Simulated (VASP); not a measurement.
# AlIn16P16 (a cell with a defect) in VASP: single point with PBE

Aim: the single point of AlIn16P16 (a cell with a defect) with PBE.

Program: VASP 6.6.1. These are calculated values, not measurements. Logs are shortened: lines on timing, memory, paths and dates and some standing lists are left out, and cuts for length are marked.

## Step 1: The cell of the first run

The cell holds a defect, 33 atoms: a = 10.233 Å, b = 10.233 Å, c = 10.233 Å, α = 109.47°, β = 109.47°, γ = 109.47°.

## Step 2: Single point, PBE, collinear spin

The input, INCAR:

```
SYSTEM = AlIn16P16
ALGO = Normal
EDIFF = 1E-6
ENCUT = 400
GGA = PE
GGA_COMPAT = .False.
ISIF = 2
ISMEAR = -1
ISPIN = 2
LASPH = .True.
LCHARG = .False.
LORBIT = 11
LREAL = Auto
LWAVE = .False.
MAGMOM = 0.01 0.01 0.06 0.02 0.03 0.01 0 0 0.01 0 0.01 0 0.01 0 0 0.03 0.02 0.09 0.03 0.02 0.03 0 0 0.02 0 0.02 0 0.03 0 0 0.02 0.03 0.01
NBANDS = 172
NELM = 200
NUPDOWN = 1.0
PREC = Accurate
SIGMA = 0.01
```

The input, KPOINTS:

```
Automatic mesh
0
Gamma
  1 1 1
  0.25 0.25 0.25
```

The input, POSCAR:

```
AlIn16P16
1.0
   -5.9082634700      5.9082634700     -5.9082634700
    5.9082634700      5.9082634700      5.9082634700
    5.9082634700     -5.9082634700     -5.9082634700
In P Al
16 16 1
Direct
   -0.0012138931      0.0052294553      0.0004598644
   -0.0010145959      0.2447402705      0.7588943050
   -0.0013333021      0.4421705317      0.5008458941
   -0.0006760870      0.7568508958      0.2443186576
    0.2697656440      0.0254046728      0.7686962545
    0.2615529094      0.2502749763      0.4994008840
    0.2405624778      0.5023965189      0.2476176811
    0.2465468927      0.7542058716     -0.0031747061
    0.5010493379      0.0103464411      0.5001254624
    0.5056743856      0.2613987186      0.2560821818
    0.4970183735      0.5076605021     -0.0016394834
    0.4914494783      0.7546383168      0.7499993903
    0.7368360470     -0.0129126774      0.2372456826
    0.7559055250      0.2598084882      0.0051521061
    0.7514263747      0.5068187997      0.7491896769
    0.7251992098      0.7543361129      0.4982058628
   -0.0018330259     -0.0085557288      0.7472802326
   -0.0008322242      0.1973852395      0.4980131666
   -0.0019536197      0.5075316149      0.2652664371
   -0.0010328754      0.7559211810     -0.0027331212
    0.2518712998      0.0010796743      0.5029237466
    0.2510938294      0.2564862768      0.2494074625
    0.2460741650      0.5041906163     -0.0005764807
    0.2330452944      0.7464803360      0.7385751367
    0.4978762398      0.0058031434      0.2476799668
    0.5140237932      0.2708311009      0.0138457773
    0.5003965234      0.5073250398      0.7493185642
    0.4812734765      0.7558249599      0.4987950377
    0.7464788973      0.0039465911     -0.0025720755
    0.7518889472      0.2572415749      0.7521748180
    0.7636166740      0.5121103714      0.5035531193
    0.7462807849      0.7473893171      0.2510000625
   -0.0030433646      0.7196974241      0.5099616859
```

Potentials or basis: VASP PAW PBE potentials, release 64 (In_d, P, Al).

The run is started by

```bash
cat potpaw_PBE.64/In_d/POTCAR potpaw_PBE.64/P/POTCAR potpaw_PBE.64/Al/POTCAR > POTCAR
mpirun -np 1 vasp_std > vasp.out
```

OUTCAR:

```text
SYSTEM = AlIn16P16
   EDIFF = 1E-6
   ENCUT = 400
   GGA = PE
   ISIF = 2
   ISMEAR = -1
   ISPIN = 2
   LASPH = .True.
   LORBIT = 11
   LREAL = Auto
   NELM = 200
   NUPDOWN = 1.0
   PREC = Accurate

 ion  position               nearest neighbor table
   1  0.999  0.005  0.000-  20 2.54  17 2.55  22 2.57  29 2.57   2 4.02
   2  0.999  0.245  0.759-  18 2.55  17 2.55  23 2.55  30 2.55   3 3.82   1 4.02
   3  0.999  0.442  0.501-  18 2.50  19 2.71  24 2.73  31 2.73  33 2.82   2 3.82   6 3.82  13 3.83

   4  0.999  0.757  0.244-  20 2.52  21 2.58  32 2.58  19 2.63  33 2.87
   5  0.270  0.025  0.769-  26 2.51  21 2.58  17 2.61  24 2.65  33 2.88
   6  0.262  0.250  0.499-  21 2.53  22 2.55  27 2.55  18 2.55   3 3.82   9 4.01
   7  0.241  0.502  0.248-  28 2.54  22 2.56  19 2.56  23 2.57
   8  0.247  0.754  0.997-  20 2.54  23 2.57  25 2.57  24 2.57
   9  0.501  0.010  0.500-  21 2.53  28 2.54  25 2.56  30 2.56   6 4.01  16 4.02
  10  0.506  0.261  0.256-  26 2.54  25 2.56  22 2.57  31 2.58
  11  0.497  0.508  0.998-  32 2.53  26 2.54  27 2.56  23 2.56  13 4.01
  12  0.491  0.755  0.750-  28 2.54  27 2.56  29 2.57  24 2.58
  13  0.737  0.987  0.237-  32 2.53  29 2.55  25 2.55  18 2.55   3 3.83  11 4.01
  14  0.756  0.260  0.005-  26 2.54  29 2.56  19 2.56  30 2.57
  15  0.751  0.507  0.749-  20 2.54  30 2.57  27 2.57  31 2.58
  16  0.725  0.754  0.498-  28 2.50  32 2.59  17 2.61  31 2.65  33 2.89   9 4.02
  17  0.998  0.991  0.747-   1 2.55   2 2.55   5 2.61  16 2.61  33 3.01
  18  0.999  0.197  0.498-   3 2.50  13 2.55   6 2.55   2 2.55
  19  0.998  0.508  0.265-  14 2.56   7 2.56   4 2.63   3 2.71  33 2.72
  20  0.999  0.756  0.997-   4 2.52  15 2.54   8 2.54   1 2.54
  21  0.252  0.001  0.503-   9 2.53   6 2.53   4 2.58   5 2.58
  22  0.251  0.256  0.249-   6 2.55   7 2.56  10 2.57   1 2.57
  23  0.246  0.504  0.999-   2 2.55  11 2.56   7 2.57   8 2.57
  24  0.233  0.746  0.739-   8 2.57  12 2.58  33 2.60   5 2.65   3 2.73
  25  0.498  0.006  0.248-  13 2.55   9 2.56  10 2.56   8 2.57
  26  0.514  0.271  0.014-   5 2.51  11 2.54  10 2.54  14 2.54
  27  0.500  0.507  0.749-   6 2.55  11 2.56  12 2.56  15 2.57
  28  0.481  0.756  0.499-  16 2.50   9 2.54  12 2.54   7 2.54
  29  0.746  0.004  0.997-  13 2.55  14 2.56  12 2.57   1 2.57
  30  0.752  0.257  0.752-   2 2.55   9 2.56  15 2.57  14 2.57
  31  0.764  0.512  0.504-  15 2.58  33 2.58  10 2.58  16 2.65   3 2.73
  32  0.746  0.747  0.251-  11 2.53  13 2.53   4 2.58  16 2.59
  33  0.997  0.720  0.510-  31 2.58  24 2.60  19 2.72   3 2.82   4 2.87   5 2.88  16 2.89  17 3.01

  LATTYP: Found a body centered cubic cell.
 ALAT       =    11.8165269400

  Lattice vectors:

 A1 = (  -5.9082634700,   5.9082634700,  -5.9082634700)
 A2 = (   5.9082634700,   5.9082634700,   5.9082634700)
 A3 = (   5.9082634700,  -5.9082634700,  -5.9082634700)

Analysis of symmetry for initial positions (statically):
=====================================================================
 Subroutine PRICEL returns:
 Original cell was already a primitive cell.

 Routine SETGRP: Setting up the symmetry group for a
 body centered cubic supercell.

 Subroutine GETGRP returns: Found  1 space group operations
 (whereof  1 operations were pure point group operations)
 out of a pool of 48 trial point group operations.

The static configuration has the point symmetry C_1 .

Analysis of symmetry for dynamics (positions and initial velocities):
=====================================================================
 Subroutine PRICEL returns:
 Original cell was already a primitive cell.

 Routine SETGRP: Setting up the symmetry group for a
 body centered cubic supercell.

 Subroutine GETGRP returns: Found  1 space group operations
 (whereof  1 operations were pure point group operations)
 out of a pool of 48 trial point group operations.

The dynamic configuration has the point symmetry C_1 .

Analysis of structural, dynamic, and magnetic symmetry:
=====================================================================
 Subroutine PRICEL returns:
 Original cell was already a primitive cell.

 Routine SETGRP: Setting up the symmetry group for a
 body centered cubic supercell.

 Subroutine GETGRP returns: Found  1 space group operations
 (whereof  1 operations were pure point group operations)
 out of a pool of 48 trial point group operations.

[... 120 lines left out ...]
   k-points           NKPTS =      1   k-points in BZ     NKDIM =      1   number of bands    NBANDS=    172
   number of dos      NEDOS =    301   number of ions     NIONS =     33
   total plane-waves  NPLWV = 343000
   dimension x,y,z NGX =    70 NGY =   70 NGZ =   70
   dimension x,y,z NGXF=   140 NGYF=  140 NGZF=  140
   ions per type =              16  16   1
   NGX,Y,Z   is equivalent  to a cutoff of  11.37, 11.37, 11.37 a.u.
   NGXF,Y,Z  is equivalent  to a cutoff of  22.74, 22.74, 22.74 a.u.
 SYSTEM =  AlIn16P16
   PREC   = accura    normal or accurate (medium, high low for compatibility)
   ISTART =      0    job   : 0-new  1-cont  2-samecut
   ICHARG =      2    charge: 1-file 2-atom 10-const
   ISPIN  =      2    spin polarized calculation?
   LNONCOLLINEAR =      F non collinear calculations
   LSORBIT =      F    spin-orbit coupling
   LASPH  =      T    aspherical Exc in radial PAW
   ENCUT  =  400.0 eV  29.40 Ry    5.42 a.u.  16.69 16.69 16.69*2*pi/ulx,y,z
   NELM   =    200;   NELMIN=  2; NELMDL= -5     # of ELM steps
   EDIFF  = 0.1E-05   stopping-criterion for ELM
   LREAL  =      T    real-space projection
   EDIFFG = 0.1E-04   stopping-criterion for IOM
   NSW    =      0    number of steps for IOM
[... 5 lines left out ...]
   TEBEG  =    0.0;   TEEND  =   0.0 temperature during run
   PSTRESS=    0.0 pullay stress
   NELECT =     291.0000    total number of electrons
   NUPDOWN=       1.0000    fix difference up-down
   EMIN   =  10.00;   EMAX   =-10.00  energy-range for DOS
   EFERMI =   0.00;   METHOD = LEGACY
   ISMEAR =    -1;   SIGMA  =   0.01  broadening in eV -4-tet -1-fermi 0-gaus
   EFERMI_NEDOS =   21; number of points for ismear=-14 and -15
   IALGO  =     38    algorithm
   IMIX   =      4    mixing-type and parameters
     AMIX     =   0.40;   BMIX     =  1.00
     AMIX_MAG =   1.60;   BMIX_MAG =  1.00
  volume/ion in A,a.u.               =      25.00       168.70
  Fermi-wavevector in a.u.,A,eV,Ry     =   1.156714  2.185872 18.204421  1.337987
  Thomas-Fermi vector in A             =   2.293332
   LORBIT       =     11    0 simple, 1 ext, 2 COOP (PROOUT), +10 PAW based schemes
   GGA     = PE    functional components
   LHFCALC =     F    Hartree Fock is set to
   AEXX    =    0.0000 exact exchange contribution
   IVDW    =     0    specifies the selected vdW correction
   LEPSILON=     F    determine dielectric tensor
   LRPA    =     F    only Hartree local field effects (RPA)
 spin polarized calculation
  energy-cutoff  :      400.00
  volume of cell :      824.97
 maximum number of plane-waves:     14996
 NGX is ok and might be reduce to    70
   NGX = 33   NGY = 33   NGZ = 33

 number of electron     291.0000013 magnetization       0.9999964

 Free energy of the ion-electron system (eV)
  ---------------------------------------------------
  ext. energy  EPLUGINS =         0.00000000
  ---------------------------------------------------
  free energy    TOTEN  =      -133.24271711 eV

  energy without entropy =     -133.24271214  energy(sigma->0) =     -133.24271462

 E-fermi :   5.9921     XC(G=0):  -9.2908

 val. band max:        6.4498246764   @ k =   0.2500   0.2500   0.2500
 cond. band min:       6.5596584123   @ k =   0.2500   0.2500   0.2500
 fundamental gap:      0.1098337359
 Fermi energy:         6.5575813478

 spin component 1

 k-point     1 :       0.2500    0.2500    0.2500
  band No.  band energies     occupation
      1      -9.1543      1.00000
      2      -9.1353      1.00000
      3      -9.1330      1.00000
      4      -9.1205      1.00000
      5      -9.0977      1.00000
      6      -9.0969      1.00000
[... 149 lines left out ...]
    156       7.5844      0.00000
    157       7.6072      0.00000
 Fermi energy:         5.9920802743

 spin component 2

 k-point     1 :       0.2500    0.2500    0.2500
  band No.  band energies     occupation
      1      -9.1325      1.00000
      2      -9.1286      1.00000
      3      -9.1263      1.00000
      4      -9.1162      1.00000
      5      -9.0953      1.00000
      6      -9.0945      1.00000
[... 149 lines left out ...]
    156       7.6181      0.00000
    157       7.6384      0.00000
 [bands above 157 left out]

------------------------ aborting loop because EDIFF is reached ----------------------------------------

  FORCE on cell =-STRESS in cart. coord.  units (eV):
  Direction    XX          YY          ZZ          XY          YZ          ZX
  --------------------------------------------------------------------------------------
  -------------------------------------------------------------------------------------
  Total       17.5918051     17.4954809     17.5081287      1.7367251      1.1940387      1.8146221
  in kB       34.1650008     33.9779298     34.0024929      3.3728894      2.3189397      3.5241730
  external PRESSURE =      34.0484745 kB  Pullay stress =       0.0000000 kB

 VOLUME and BASIS-vectors are now :
 -----------------------------------------------------------------------------
  energy-cutoff  :      400.00
  volume of cell :      824.97
      direct lattice vectors                 reciprocal lattice vectors
    -5.908263470  5.908263470 -5.908263470     0.000000000  0.084627235 -0.084627235
     5.908263470  5.908263470  5.908263470     0.084627235  0.084627235  0.000000000
     5.908263470 -5.908263470 -5.908263470     0.084627235  0.000000000 -0.084627235

 POSITION                                       TOTAL-FORCE (eV/Angst)
 -----------------------------------------------------------------------------------
     -5.86748      5.92927     -5.87291        -0.005660     -0.000184      0.001998
      0.02747      2.86451     -8.94003        -0.000219     -0.000543      0.000727
     -0.32880      5.55372     -6.24706         0.002591     -0.009713     -0.002776
      0.01090      8.93244     -2.87609         0.012258     -0.003764      0.003404
      3.09791     -2.79772     -5.98541         0.012484      0.008687     -0.007048
      2.88396      0.07342     -3.01722        -0.001552      0.003751     -0.000049
[... 25 lines left out ...]
      1.48952      7.34202     -1.47642         0.005149      0.001500      0.007236
      1.37487      7.12946     -4.65111        -0.012915      0.004623     -0.009371
 -----------------------------------------------------------------------------------
    total drift:                                0.000599     -0.000750      0.001880

  FREE ENERGIE OF THE ION-ELECTRON SYSTEM (eV)
  ---------------------------------------------------
  free  energy   TOTEN  =      -133.2427171064 eV

  energy  without entropy=     -133.2427121400  energy(sigma->0) =     -133.24271462

 total charge

# of ion       s       p       d       tot
------------------------------------------
    1        0.826   0.748   9.899  11.474
    2        0.827   0.748   9.901  11.475
    3        0.938   0.616   9.890  11.444
    4        0.843   0.727   9.907  11.477
    5        0.860   0.714   9.903  11.476
    6        0.830   0.757   9.902  11.488
[... 25 lines left out ...]
   32        1.046   1.474   0.000   2.520
   33        0.564   0.239   0.000   0.804
--------------------------------------------------
tot         30.496  35.736 158.397 224.629

 magnetization (x)

# of ion       s       p       d       tot
------------------------------------------
    1        0.005   0.004   0.000   0.009
    2        0.005   0.001   0.001   0.007
    3        0.077   0.004   0.005   0.087
    4        0.031   0.003   0.001   0.034
    5        0.036   0.005   0.001   0.042
    6        0.009   0.004   0.001   0.014
[... 25 lines left out ...]
   32        0.016   0.005   0.000   0.020
   33        0.000   0.005   0.000   0.005
--------------------------------------------------
tot          0.330   0.183   0.013   0.526
```

Run time: 7.5 min. Hardware: 1 thread of Intel Xeon Platinum 8375C at 2.90GHz (Ice Lake), shared host; peak memory 1 GiB.

Results:

| Quantity | Value |
| --- | --- |
| Free energy | -133.2427 eV |
| Pressure | 3.4 GPa |
| Largest force | 0.017 eV/Å |
| Net moment | 1.00 μB per cell |
| Site moments | In +0.01, +0.09, +0.03, +0.04, +0.00 (each value once); P +0.02, +0.07, +0.01, +0.00 (each value once); Al +0.01 μB |
| Valence electrons inside the program's atomic spheres | In 11.47, 11.44, 11.48, 11.49, 11.46 (each value once); P 2.51, 2.54, 2.52, 2.50 (each value once); Al 0.80 |

Forces on the atoms (eV/Å):
```
In  -0.006  0.000  0.002
In   0.000 -0.001  0.001
In   0.003 -0.010 -0.003
In   0.012 -0.004  0.003
In   0.012  0.009 -0.007
In  -0.002  0.004  0.000
In   0.000 -0.001 -0.001
In   0.004 -0.001  0.001
In  -0.002 -0.002  0.000
In   0.001  0.001  0.002
In   0.002  0.001  0.000
In  -0.001  0.003  0.003
In  -0.004 -0.003  0.003
In  -0.004 -0.001  0.001
In   0.003  0.002  0.000
In  -0.002 -0.002  0.004
P    0.001  0.001 -0.001
P    0.005  0.005  0.003
P   -0.007  0.001 -0.007
P   -0.003  0.001 -0.001
P    0.001 -0.001 -0.002
P    0.000  0.001 -0.003
P   -0.004  0.003  0.002
P   -0.002  0.001  0.004
P    0.000  0.001 -0.001
P   -0.003 -0.005  0.004
P   -0.001 -0.004  0.003
P    0.000  0.002 -0.004
P    0.002  0.001  0.001
P   -0.001  0.000 -0.002
P    0.002 -0.007 -0.003
P    0.005  0.002  0.007
Al  -0.013  0.005 -0.009
```

Caveat: the k points lie up to 0.75 Å⁻¹ apart; spin-orbit coupling is left out, which moves the levels of the heavy elements; the total moment is fixed, so each spin has its own Fermi level and the state may be an excited one.
